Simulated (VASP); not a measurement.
**Ca2PbF6: single point with PBE**

Ca2PbF6:

```xyz
9
Lattice="0.0000 4.1941 4.1941 4.1941 0.0000 4.1941 4.1941 4.1941 0.0000" Properties=species:S:1:pos:R:3 pbc="T T T"
Ca    2.0971    2.0971    2.0971
Ca    6.2912    6.2912    6.2912
Pb    0.0000    0.0000    0.0000
F     2.2817    4.1941    4.1941
F     6.1065    4.1941    4.1941
F     4.1941    2.2817    4.1941
F     4.1941    6.1065    4.1941
F     4.1941    4.1941    2.2817
F     4.1941    4.1941    6.1065
```

This cell differs from its parent crystal: atoms taken out.

- Program: VASP 6.6.1
- Task: single point
- Functional: PBE
- Potentials or basis: VASP PAW PBE potentials, release 64 (Ca_sv, Pb_d, F)
- Cutoff: 520 eV
- k mesh: 6 × 6 × 6
- Occupations: gaussian, width 0.02 eV
- Spin: no spin polarisation
- Dipole correction: no
- Further INCAR settings: ALGO = Normal; EDIFF = 1e-06; NBANDS = 48

```json
{
 "Pressure": "-0.1 GPa",
 "Largest force": "0.016 eV/Å",
 "Band gap on the k mesh": "2.26 eV (least direct gap 2.58 eV)"
}
```

Forces on the atoms (eV/Å):
```
Ca   0.000  0.000  0.000
Ca   0.000  0.000  0.000
Pb   0.000  0.000  0.000
F    0.016  0.000  0.000
F   -0.016  0.000  0.000
F    0.000  0.016  0.000
F    0.000 -0.016  0.000
F    0.000  0.000  0.016
F    0.000  0.000 -0.016
```

Levels at points of the mesh, in eV from the valence-band top:
| k point | band 34 | band 35 | band 36 | band 37 | band 38 | band 39 | band 40 | band 41 | band 42 | band 43 |
| --- | --- | --- | --- | --- | --- | --- | --- | --- | --- | --- |
| (0.00, 0.00, 0.00) | -3.03 | -3.03 | -2.72 | -2.72 | -1.29 | 2.26 | 2.26 | 2.45 | 2.45 | 2.45 |
| (0.50, 0.00, 0.00) | -3.18 | -3.18 | -2.87 | -2.87 | -0.22 | 2.70 | 2.79 | 2.79 | 3.07 | 3.07 |
| (0.50, 0.50, 0.00) | -3.39 | -3.39 | -3.07 | -2.72 | -0.01 | 2.57 | 2.85 | 3.16 | 3.16 | 3.35 |

It took 75 s on 1 thread of Intel(R) Xeon(R) 6975P-C (Granite Rapids), with other jobs on the host, peak memory 0.37 GiB.

Caveat: the cell differs from its parent crystal (atoms taken out); spin-orbit coupling is left out, which moves the levels of the heavy elements. A k mesh can miss the band edges.
